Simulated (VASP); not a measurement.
# Sb (I4/mmm) in VASP: a series of runs, part 2 of 2

VASP 6.6.1. Earlier steps stand in the parts before.

### Step 3. Electric field gradients, PBEsol (zz strain of -1 %)

Input file INCAR:

```
ALGO     = Normal         # electronic algorithm
EDIFF    = 1E-8           # SCF threshold, eV
ENCUT    = 400            # plane-wave cutoff, eV
GGA      = PS             # functional
GGA_COMPAT= False        
ISIF     = 2              # what is computed and relaxed
ISMEAR   = -1             # smearing method
LASPH    = True           # aspherical terms in the spheres
LCHARG   = False          # write CHGCAR
LEFG     = True         
LREAL    = False          # projectors in reciprocal space
LWAVE    = False          # write WAVECAR
NBANDS   = 8              # bands
NELM     = 120            # most SCF steps
PREC     = Accurate       # precision mode
SIGMA    = 0.05           # smearing width, eV
```

Input file KPOINTS:

```
k-points
0
Gamma
  19 19 19
```

Input file POSCAR:

```
Sb
1.0
   -1.5050000000      1.5050000000      2.4552000000
    1.5050000000     -1.5050000000      2.4552000000
    1.5050000000      1.5050000000     -2.4552000000
Sb
1
Direct
    0.0000000000      0.0000000000      0.0000000000
```

Potentials or basis: VASP PAW PBE potentials, release 64 (Sb).

Command:

```bash
cat potpaw_PBE.64/Sb/POTCAR > POTCAR
mpirun -np 1 vasp_std > vasp.out
```

OUTCAR:

```text
EDIFF = 1E-8
   ENCUT = 400
   GGA = PS
   ISIF = 2
   ISMEAR = -1
   LASPH = True
   LREAL = False
   NELM = 120
   PREC = Accurate

 ion  position               nearest neighbor table
   1  0.000  0.000  0.000-

  LATTYP: Found a body centered tetragonal cell.
 ALAT       =     3.0100000000
 C/A-ratio  =     1.6313621262

  Lattice vectors:

 A1 = (  -1.5050000000,   1.5050000000,   2.4552000000)
 A2 = (   1.5050000000,  -1.5050000000,   2.4552000000)
 A3 = (   1.5050000000,   1.5050000000,  -2.4552000000)

Analysis of symmetry for initial positions (statically):
=====================================================================
 Subroutine PRICEL returns:
 Original cell was already a primitive cell.

 Routine SETGRP: Setting up the symmetry group for a
[... 447 lines left out ...]
  external PRESSURE =     165.7764254 kB  Pullay stress =       0.0000000 kB

 VOLUME and BASIS-vectors are now :
 -----------------------------------------------------------------------------
  energy-cutoff  :      400.00
  volume of cell :       22.24
      direct lattice vectors                 reciprocal lattice vectors
    -1.505000000  1.505000000  2.455200000     0.000000000  0.332225914  0.203649397
     1.505000000 -1.505000000  2.455200000     0.332225914  0.000000000  0.203649397
     1.505000000  1.505000000 -2.455200000     0.332225914  0.332225914  0.000000000

 POSITION                                       TOTAL-FORCE (eV/Angst)
 -----------------------------------------------------------------------------------
      0.00000      0.00000      0.00000         0.000000     -0.000000     -0.000000
 -----------------------------------------------------------------------------------
    total drift:                                0.000000     -0.000000      0.000000

  FREE ENERGIE OF THE ION-ELECTRON SYSTEM (eV)
  ---------------------------------------------------
  free  energy   TOTEN  =        -4.1335363314 eV

  energy  without entropy=       -4.1295029126  energy(sigma->0) =       -4.13151962

 Electric field gradients (V/A^2)
---------------------------------------------------------------------
 ion       V_xx      V_yy      V_zz      V_xy      V_xz      V_yz
---------------------------------------------------------------------
   1     -17.352   -17.352    34.705    -0.000    -0.000    -0.000
---------------------------------------------------------------------

 Electric field gradients after diagonalization (V/A^2)
 (convention: |V_zz| > |V_xx| > |V_yy|)
----------------------------------------------------------------------
 ion       V_xx      V_yy      V_zz     asymmetry (V_yy - V_xx)/ V_zz
----------------------------------------------------------------------
   1     -17.353   -17.352    34.705       0.000
----------------------------------------------------------------------

           NMR quadrupolar parameters

 Cq : quadrupolar parameter    Cq=e*Q*V_zz/h
 eta: asymmetry parameters     (V_yy - V_xx)/ V_zz
 Q  : nuclear electric quadrupole moment in mb (millibarn)
----------------------------------------------------------------------
 ion       Cq(MHz)       eta       Q (mb)
----------------------------------------------------------------------
   1       0.084       0.000       1.000
----------------------------------------------------------------------
```

stdout:

```text
POSCAR found type information on POSCAR Sb
 POSCAR found :  1 types and       1 ions
 scaLAPACK will be used
 -----------------------------------------------------------------------------
|                                                                             |
|                                                                             |
|     You enforced a specific xc type in the INCAR file but a different       |
|     I HOPE YOU KNOW WHAT YOU ARE DOING!                                     |
|                                                                             |
 -----------------------------------------------------------------------------

 LDA part: xc-table for (Slater+PW92), standard interpolation
 POSCAR, INCAR and KPOINTS ok, starting setup
 FFT: planning ... GRIDC
 FFT: planning ... GRID_SOFT
 FFT: planning ... GRID
 WAVECAR not read
 entering main loop
ion   1
```

Run time: 85 s. Hardware: 1 thread of Intel Xeon 8259CL, shared host; peak memory 0.19 GiB.

What came out:

| Item | Value |
| --- | --- |
| Free energy | -4.1335 eV |
| Pressure | 16.6 GPa |
| Band gap on the k mesh | zero (an odd number of electrons rules out a gap without spin polarisation) |
| Largest electric field gradient by atom | Sb +34.7 V/Å² |

Stress tensor (GPa, compression positive):
```
17.11  0.00  0.00
 0.00 17.11  0.00
 0.00  0.00 15.50
```

Levels at points of the mesh, in eV from the Fermi level:
| k point | band 1 | band 2 | band 3 | band 4 | band 5 |
| --- | --- | --- | --- | --- | --- |
| (0.00, 0.00, 0.00) | -14.67 | 6.61 | 6.80 | 6.80 | 10.19 |

Electric field gradients, principal values (V/Å²):
| atom | least | middle | greatest (by size) |
| --- | --- | --- | --- |
| 1 Sb | -17.352 | -17.353 | 34.705 |

Caveat: the cell differs from its parent crystal (zz strain of -1 %); the cell stands under pressure; without QUAD_EFG the Cq values of the log hold for a quadrupole moment of 1 mb, not for the nuclei; the PAW data sets were made with another functional, which shifts forces and pressure a little; spin-orbit coupling is left out, which moves the levels of the heavy elements; an odd number of electrons without spin polarisation forces a metal; a magnetic or distorted state may lie lower.
